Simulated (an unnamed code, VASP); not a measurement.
TiSi16: VASP beside the unnamed code

```xyz
17
Lattice="0.0000 5.4300 5.4300 5.4300 0.0000 5.4300 5.4300 5.4300 0.0000" Properties=species:S:1:pos:R:3 pbc="T T T"
Si    0.0171    0.0183    0.0241
Si    1.3580    1.3594    1.3656
Si    2.6990    2.7001    0.0237
Si    4.0734    4.0738    1.3310
Si    2.7000    0.0169    2.7048
Si    4.0765    1.3242    4.0767
Si    5.4706    2.6750    2.6782
Si    6.8227    4.0693    4.0753
Si    0.0155    2.7012    2.7050
Si    1.3230    4.0774    4.0772
Si    2.6743    5.4712    2.6779
Si    4.0684    6.8235    4.0758
Si    2.6750    2.6755    5.4699
Si    4.0715    4.0729    6.8253
Si    5.4692    5.4695    5.4690
Si    6.7866    6.7873    6.7870
Ti    4.0725    4.0735    4.0767
```

Alike in both runs: functional LDA; k mesh 2 × 2 × 2; occupations fermi-dirac, width 0.05 eV; no spin polarisation.

The unnamed code relaxed the structure, and its values are those at the end. VASP's run is a single point on that final structure, the one shown.

|  | VASP | unnamed code |
| --- | --- | --- |
| version | VASP 6.6.1 | unnamed code |
| potentials or method | VASP PAW LDA potentials, release 64 (Si, Ti_sv), cutoff 520 eV | scalar-relativistic, plane waves, PAW |
| valence electrons in the cell | 76 | 76 |

|  | VASP | unnamed code | unnamed code less VASP |
| --- | --- | --- | --- |
| rms of the force components (eV/Å) | 0.009 | 0.011 | +0.0017 |

LDA's correlation is that of Perdew and Zunger in VASP and of Perdew and Wang (1992) in the unnamed code.

The k mesh is coarse, so the values compare programs but aren't converged.

How long it took:

|  | VASP | unnamed code |
| --- | --- | --- |
| wall time | not given | 32 s |
| run on | 1 core | 1 thread |
| processor | AMD EPYC 7R43 (Zen 3) | Arm Neoverse V1 |
| launch command | `mpirun -np 1 vasp_std > vasp.out` | `dft run input.yaml --threads 1 --pin off --max-ram 3072MiB --backend cpu --events-out ev --progress --plain --runs-dir out` |

Each run was timed once on a host shared with other jobs, which can slow it. The unnamed code's time covers its whole relaxation, of 4 steps. The unnamed code was a development build. These times show the scale of the cost.
